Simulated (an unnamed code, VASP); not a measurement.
**Sc2GeTe4: VASP beside the unnamed code**

File INCAR:

```
PREC = Accurate ; ENCUT = 520
EDIFF = 1E-6 ; ISMEAR = 0
SIGMA = 0.1 ; LREAL = F
LASPH = T ; NELM = 80
ALGO = Normal ; ISIF = 2
LWAVE = F ; LCHARG = F
GGA = PE ; NBANDS = 39
```

The input KPOINTS:

```
Automatic mesh
0
Gamma
  4 2 4
```

POSCAR

```
Sc2GeTe4
1.0
    0.0000000000      4.1664296707      0.0000000000
   -3.1799487783      0.0000000000      6.5191115815
    7.8064092733     -2.0832148353     -0.0059384676
Sc Ge Te
2 1 4
Direct
    0.7412794151      0.7214387722      0.4825588301
    0.2587205849      0.2785612278      0.5174411699
    0.0000000000      0.0000000000      0.0000000000
    0.1224200106      0.4569375197      0.2448400212
    0.8775799894      0.5430624803      0.7551599788
    0.6361325461      0.9774010439      0.2722650922
    0.3638674539      0.0225989561      0.7277349078
```

Input for the unnamed code:

```yaml
crystal:
  lattice:
    - [0.0, 4.1664296707, 0.0]
    - [-3.1799487783, 0.0, 6.5191115815]
    - [7.8064092733, -2.0832148353, -0.0059384676]
  atoms:
    - { symbol: Sc, position: [0.7412794151, 0.7214387722, 0.4825588301] }
    - { symbol: Sc, position: [0.2587205849, 0.2785612278, 0.5174411699] }
    - { symbol: Ge, position: [0.0, 0.0, 0.0] }
    - { symbol: Te, position: [0.1224200106, 0.4569375197, 0.2448400212] }
    - { symbol: Te, position: [0.8775799894, 0.5430624803, 0.7551599788] }
    - { symbol: Te, position: [0.6361325461, 0.9774010439, 0.2722650922] }
    - { symbol: Te, position: [0.3638674539, 0.0225989561, 0.7277349078] }
basis:
  ecutwfc: 420
kpoints:
  mp_grid: { grid: [4, 2, 4] }
hamiltonian:
  xc: pbe
scf:
  occupations: { method: gaussian, width: 0.1 }
  lower_state_search: "off"
output:
  forces: true
  stress: true
  eigenvalues: true
```

Alike in both runs: task single point; functional PBE; k mesh 4 × 2 × 4; occupations gaussian, width 0.1 eV; no spin polarisation.

|  | VASP | unnamed code |
| --- | --- | --- |
| version | VASP 6.6.1 | unnamed code |
| potentials or method | VASP PAW PBE potentials, release 64 (Sc_sv, Ge_d, Te) | scalar-relativistic, plane waves, PAW |
| plane-wave cutoff (eV) | 520 | 420 |
| valence electrons in the cell | 60 | 100 |

VASP gave:

* gap on the k mesh at the Fermi level (eV): 0.33
* least direct gap on the mesh (eV): 0.67
* pressure (GPa): 0.1
* traceless stress, the component that is largest in VASP (GPa): 0.29
* rms of the force components (eV/Å): 0.017

Problem. What did the unnamed code give for the same quantities?

Solution. gap on the k mesh at the Fermi level (eV): 0.34; least direct gap on the mesh (eV): 0.68; pressure (GPa): 0.0; traceless stress, the component that is largest in VASP (GPa): 0.29; rms of the force components (eV/Å): 0.016.

Atom by atom the forces differ by 0.007 eV/Å (rms over components). VASP's potentials hold 60 valence electrons a cell and the unnamed code's 100, so a difference there can come from the potentials and not from the codes.

The k mesh is coarse, so the values compare programs but aren't converged. Spin-orbit coupling is off throughout.

How long it took:

- unnamed code: 12 s of wall time on 1 thread of an Arm Neoverse V1, started by `dft run input.yaml --threads 1 --pin off --max-ram 2560MiB --backend cpu --events-out ev --progress --plain --runs-dir out`.

Each run was timed once on a host shared with other jobs, which can slow it. A time includes anything else that the run computed. The unnamed code was a development build. These times show the scale of the cost.
